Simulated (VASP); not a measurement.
# IrRu2 (P-3m1) in VASP: a series of runs, part 2 of 2

VASP 6.6.1.

### 3 Relaxation of cell and atoms, PBE

File INCAR:

```
SYSTEM = IrRu2
ALGO     = Fast           ! electronic algorithm
EDIFF    = 1E-6           ! SCF threshold, eV
EDIFFG   = -0.01          ! ionic threshold
ENCUT    = 600            ! plane-wave cutoff, eV
GGA      = PE             ! functional
IBRION   = 2              ! ionic algorithm
ISIF     = 3              ! what is computed and relaxed
ISMEAR   = 0              ! smearing method
LASPH    = .TRUE.         ! aspherical terms in the spheres
LCHARG   = .FALSE.        ! write CHGCAR
LREAL    = .FALSE.        ! projectors in reciprocal space
LWAVE    = .FALSE.        ! write WAVECAR
NELM     = 80             ! most SCF steps
NSW      = 100            ! ionic steps
PREC     = Accurate       ! precision mode
SIGMA    = 0.1            ! smearing width, eV
```

File KPOINTS:

```
k-points
0
G
  18 18 4
  0 0 0
```

File POSCAR:

```
IrRu2
1.0
    2.7540492763      0.0000000000      0.0000000000
   -1.3770246381      2.3850766365      0.0000000000
    0.0000000000      0.0000000000     12.8498279936
Ru Ir
4 2
Direct
    0.3333333333      0.6666666667      0.9172199584
    0.3333333333      0.6666666667      0.2466164444
    0.6666666667      0.3333333333      0.0827800416
    0.6666666667      0.3333333333      0.7533835556
    0.3333333333      0.6666666667      0.5869133062
    0.6666666667      0.3333333333      0.4130866938
```

Potentials or basis: VASP PAW PBE potentials, release 64 (Ru_pv, Ir).

Launch:

```sh
$ cat potpaw_PBE.64/Ru_pv/POTCAR potpaw_PBE.64/Ir/POTCAR > POTCAR
$ mpirun -np 1 vasp_std > vasp.out
```

OUTCAR:

```text
SYSTEM = IrRu2
   EDIFF = 1E-6
   EDIFFG = -0.01
   ENCUT = 600
   GGA = PE
   IBRION = 2
   ISIF = 3
   ISMEAR = 0
   LASPH = .TRUE.
   LREAL = .FALSE.
   NELM = 80
   NSW = 100
   PREC = Accurate

 ion  position               nearest neighbor table
   1  0.333  0.667  0.917-   4 2.64   4 2.64   4 2.64   3 2.66   3 2.66   3 2.66
   2  0.333  0.667  0.247-   3 2.64   3 2.64   3 2.64   6 2.67   6 2.67   6 2.67
   3  0.667  0.333  0.083-   2 2.64   2 2.64   2 2.64   1 2.66   1 2.66   1 2.66
   4  0.667  0.333  0.753-   1 2.64   1 2.64   1 2.64   5 2.67   5 2.67   5 2.67
   5  0.333  0.667  0.587-   4 2.67   4 2.67   4 2.67   6 2.74   6 2.74   6 2.74
   6  0.667  0.333  0.413-   2 2.67   2 2.67   2 2.67   5 2.74   5 2.74   5 2.74

  LATTYP: Found a hexagonal cell.
 ALAT       =     2.7540492763
 C/A-ratio  =     4.6657945100

  Lattice vectors:

 A1 = (   2.7540492763,   0.0000000000,   0.0000000000)
 A2 = (  -1.3770246381,   2.3850766365,   0.0000000000)
 A3 = (   0.0000000000,   0.0000000000,  12.8498279936)

Analysis of symmetry for initial positions (statically):
=====================================================================
 Subroutine PRICEL returns:
 Original cell was already a primitive cell.

[... 187 lines left out ...]
  -------------------------------------------------------------------------------------
  Total       -1.9534325     -1.9534325      2.9355627     -0.0000000     -0.0000000      0.0000000
  in kB      -37.0798211    -37.0798211     55.7224992     -0.0000000     -0.0000000      0.0000000
  external PRESSURE =      -6.1457143 kB  Pullay stress =       0.0000000 kB
[... 307 lines left out ...]
--------------------------------------- Ionic step        9  -------------------------------------------

 number of electron      74.0000010 magnetization

 Free energy of the ion-electron system (eV)
  ---------------------------------------------------
  ext. energy  EPLUGINS =         0.00000000
  ---------------------------------------------------
  free energy    TOTEN  =       -54.73622504 eV

  energy without entropy =      -54.71193684  energy(sigma->0) =      -54.72408094

 E-fermi :  11.7718     XC(G=0): -13.9638

 val. band max:       11.7716401913   @ k =   0.1667   0.1111   0.2500
 cond. band min:      11.7719885768   @ k =   0.2222   0.1111   0.5000
 fundamental gap:      0.0003483854
 Fermi energy:        11.7718234619

 k-point     1 :       0.0000    0.0000    0.0000
  band No.  band energies     occupation
      1     -31.8564      2.00000
      2     -31.6391      2.00000
      3     -31.2744      2.00000
      4     -31.0622      2.00000
      5     -31.0622      2.00000
      6     -31.0494      2.00000
[... 1117 lines left out ...]
     43      14.4779      0.00000
     44      14.8057      0.00000

 [... further k-points ...]

------------------------ aborting loop because EDIFF is reached ----------------------------------------

  FORCE on cell =-STRESS in cart. coord.  units (eV):
  Direction    XX          YY          ZZ          XY          YZ          ZX
  --------------------------------------------------------------------------------------
  -------------------------------------------------------------------------------------
  Total        0.0181669      0.0181669      0.0319282      0.0000000      0.0000000      0.0000000
  in kB        0.3460117      0.3460117      0.6081137      0.0000000      0.0000000      0.0000000
  external PRESSURE =       0.4333790 kB  Pullay stress =       0.0000000 kB
[... 21 lines left out ...]
  FREE ENERGIE OF THE ION-ELECTRON SYSTEM (eV)
  ---------------------------------------------------
  free  energy   TOTEN  =       -54.7362250415 eV

  energy  without entropy=      -54.7119368439  energy(sigma->0) =      -54.72408094

 reached required accuracy - stopping structural energy minimisation
```

Run time: 70 min. Hardware: 1 thread of Oxide Virtual Turin-like, shared host; peak memory 0.59 GiB.

What came out:

| Item | Value |
| --- | --- |
| Free energy | -54.7362 eV |
| Relaxed volume | 14.02 Å³/atom |
| Relaxed cell | a = 2.731 Å, b = 2.731 Å, c = 13.028 Å, α = 90.00°, β = 90.00°, γ = 120.00° |
| Space group after relaxing (to 0.1 Å) | P-3m1 (No. 164) |
| Energy gained by relaxing | 6.6 meV/atom |
| Ionic steps | 9 |
| Pressure after relaxing | 0.0 GPa |
| Largest force after relaxing | 0.003 eV/Å |
| Band gap on the k mesh | zero (bands 37 and 38 overlap by 2.58 eV) |

Forces on the atoms (eV/Å):
```
Ru   0.000  0.000  0.003
Ru   0.000  0.000  0.001
Ru   0.000  0.000 -0.003
Ru   0.000  0.000 -0.001
Ir   0.000  0.000  0.002
Ir   0.000  0.000 -0.002
```

The path:
```tsv
step	energy change (eV)	largest force (eV/Å)	pressure (GPa)	volume (Å³)
1	0.0000	0.1352	-0.61	84.41
2	-0.0127	0.1344	1.55	83.71
3	-0.0379	0.0808	0.44	84.02
4	-0.0379	0.0820	0.47	84.01
5	-0.0377	0.0417	-1.23	84.45
6	-0.0385	0.0629	-0.32	84.21
7	-0.0393	0.0264	-0.05	84.15
8	-0.0394	0.0189	-0.01	84.13
9	-0.0394	0.0030	0.04	84.12
```

Final structure:
```
Ru Ir
1.0
     2.73053    0.00000    0.00000
    -1.36527    2.36471    0.00000
     0.00000    0.00000   13.02794
Ru Ir
4 2
Direct
  0.33333 0.66667 0.91757
  0.33333 0.66667 0.24571
  0.66667 0.33333 0.08243
  0.66667 0.33333 0.75429
  0.33333 0.66667 0.58739
  0.66667 0.33333 0.41261
```

Caveat: spin-orbit coupling is left out, which moves the levels of the heavy elements.
